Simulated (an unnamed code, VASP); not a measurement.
**One calculation of Rb3Ba, two programs**

Contents of INCAR:

```
  ALGO = Fast
  EDIFF = 1E-6
  EDIFFG = -0.01
  ENCUT = 600
  GGA = RE
  IBRION = 2
  ISIF = 3
  ISMEAR = -1
  LASPH = True
  LCHARG = False
  LREAL = False
  LWAVE = False
  NELM = 60
  NSW = 60
  PREC = Accurate
  SIGMA = 0.05
```

The input KPOINTS:

```
k-points
0
Gamma
  6 6 6
```

Contents of POSCAR:

```
Rb3Ba
1.0
   -3.3714590000      3.3714590000      7.3713480000
    3.3714590000     -3.3714590000      7.3713480000
    3.3714590000      3.3714590000     -7.3713480000
Ba Rb
1 3
Direct
    0.0000000000      0.0000000000      0.0000000000
    0.5000000000      0.5000000000      0.0000000000
    0.2500000000      0.7500000000      0.5000000000
    0.7500000000      0.2500000000      0.5000000000
```

File input.yaml:

```yaml
crystal:
  lattice:
    - [-3.371459, 3.371459, 7.371348]
    - [3.371459, -3.371459, 7.371348]
    - [3.371459, 3.371459, -7.371348]
  atoms:
    - { symbol: Ba, position: [0.0, 0.0, 0.0] }
    - { symbol: Rb, position: [0.5, 0.5, 0.0] }
    - { symbol: Rb, position: [0.25, 0.75, 0.5] }
    - { symbol: Rb, position: [0.75, 0.25, 0.5] }
hamiltonian:
  xc: revpbe
  pseudopotentials: { kind: paw }
kpoints:
  mp_grid: { grid: [6, 6, 6] }
scf:
  occupations: { method: fermi_dirac, width: 0.05 }
output:
  forces: true
  stress: true
  eigenvalues: true
  write_density: true
  write_potential: true
  elf: true
  volumetric_format: npy
relax:
  f_tol: 0.01
  max_steps: 40
  cell: { stress_tol: 0.05 }
```

Alike in both runs: task relaxation of cell and atoms; functional revPBE; k mesh 6 × 6 × 6; occupations fermi-dirac, width 0.05 eV; no spin polarisation.

|  | VASP | unnamed code |
| --- | --- | --- |
| version | VASP 6.6.1 | unnamed code |
| potentials or method | VASP PAW PBE potentials, release 64 (Ba_sv, Rb_sv) | unnamed-code PAW |
| plane-wave cutoff (eV) | 600 | 420 |
| valence electrons in the cell | 37 | 37 |

|  | VASP | unnamed code | unnamed code less VASP |
| --- | --- | --- | --- |
| gap on the k mesh at the Fermi level, each at its own relaxed structure (eV) | none | none | - |
| relaxed volume (Å³/atom) | 90.34 | 89.96 | -0.374 |
| relaxed length of the cell vector where the two differ most in proportion (Å) | 8.928 | 8.951 | +0.0222 |

VASP's potentials were made for PBE, not for revPBE. A gap of «none» marks a metal or a gap that the smearing closes.

Neither program's run includes spin-orbit coupling. Noted on the unnamed code's run: the plane-wave basis is chosen anew once the cell has moved, so the energies of steps on either side of that aren't comparable.

Run times:

- unnamed code: 37 s of wall time on 2 threads of an Arm Neoverse V1, started by `dft run input.yaml --threads 2 --pin off --max-ram 5632MiB --backend cpu --events-out ev --progress --plain --runs-dir out`.

Each time is that of a single run on a shared host, so it is rough. The unnamed code's time covers its whole relaxation, of 4 steps. The unnamed code was a development build. These times show the scale of the cost.
